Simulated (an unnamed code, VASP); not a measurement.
# Mo3H2: VASP beside the unnamed code

```
CELL_PARAMETERS angstrom
4.31655 0.00000 0.00000
-2.15828 3.73824 0.00000
0.00000 0.00000 3.42818
ATOMIC_POSITIONS crystal
H 0.33333 0.66667 0.19210
H 0.66667 0.33333 0.80790
Mo 0.00000 0.00000 0.00000
Mo 0.33333 0.66667 0.69238
Mo 0.66667 0.33333 0.30762
```

Alike in both runs: functional PBE; k mesh 12 × 12 × 12; occupations gaussian, width 0.1 eV; no spin polarisation.

The unnamed code relaxed the structure, and its values are those at the end. VASP's run is a single point on that final structure, the one shown.

```csv
,VASP,unnamed code
version,VASP 6.6.1,unnamed code
potentials or method,"VASP PAW PBE potentials, release 64 (H, Mo_sv)","scalar-relativistic, plane waves, PAW"
plane-wave cutoff (eV),520,420
valence electrons in the cell,44,44
```

```csv
,VASP,unnamed code,unnamed code less VASP
gap on the k mesh at the Fermi level (eV),none,none,-
pressure (GPa),0.3,0.0,-0.33
```

A gap of «none» marks a metal or a gap that the smearing closes.

Time and hardware:

|  | VASP | unnamed code |
| --- | --- | --- |
| wall time | not given | 64 s |
| run on | 1 core | 1 thread |
| processor | AMD EPYC 9R45 (Zen 5) | Arm Neoverse V2 |
| launch command | `mpirun -np 1 vasp_std > vasp.out` | `dft run input.yaml --threads 1 --pin off --max-ram 2560MiB --backend cpu --events-out ev --progress --plain --runs-dir out` |

Each time is that of a single run on a shared host, so it is rough. The unnamed code's time covers its whole relaxation, of 4 steps. The unnamed code was a development build.
